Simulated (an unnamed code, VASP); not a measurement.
**Two plane-wave programs on Sr2TlO2**

```
Sr Tl O
1.0
     4.12630    0.00000    0.00000
    -2.06315    3.57348    0.00000
     0.00000    0.00000    9.21989
Sr Tl O
2 1 2
Direct
  0.33333 0.66667 0.35600
  0.66667 0.33333 0.64400
  0.00000 0.00000 0.00000
  0.33333 0.66667 0.62710
  0.66667 0.33333 0.37290
```

Alike in both runs: functional PBE; k mesh 12 × 12 × 4; occupations gaussian, width 0.1 eV; no spin polarisation.

The unnamed code relaxed the structure, and its values are those at the end. VASP's run is a single point on that final structure, the one shown.

|  | VASP | unnamed code |
| --- | --- | --- |
| version | VASP 6.6.1 | unnamed code |
| potentials or method | VASP PAW PBE potentials, release 64 (Sr_sv, Tl_d, O) | scalar-relativistic, plane waves, PAW |
| plane-wave cutoff (eV) | 600 | 420 |
| valence electrons in the cell | 45 | 45 |

```tsv
	VASP	unnamed code	unnamed code less VASP
gap on the k mesh at the Fermi level (eV)	none	none	-
pressure (GPa)	0.3	0.0	-0.28
rms of the force components (eV/Å)	0.018	0.001	-0.0170
```

A gap of «none» marks a metal or a gap that the smearing closes.

Spin-orbit coupling is off throughout.

Cost of the runs:

|  | unnamed code | VASP |
| --- | --- | --- |
| wall time | 72 s | not given |
| run on | 1 thread | 1 core |
| processor | Arm Neoverse V1 | Intel Xeon 6975P-C (Granite Rapids) |
| launch command | `dft run input.yaml --threads 1 --pin off --max-ram 2560MiB --backend cpu --events-out ev --progress --plain --runs-dir out` | `mpirun -np 1 vasp_std > vasp.out` |

Each time is that of a single run on a host shared with other jobs, which can slow it. The unnamed code's time covers its whole relaxation, of 5 steps. The unnamed code was a development build.
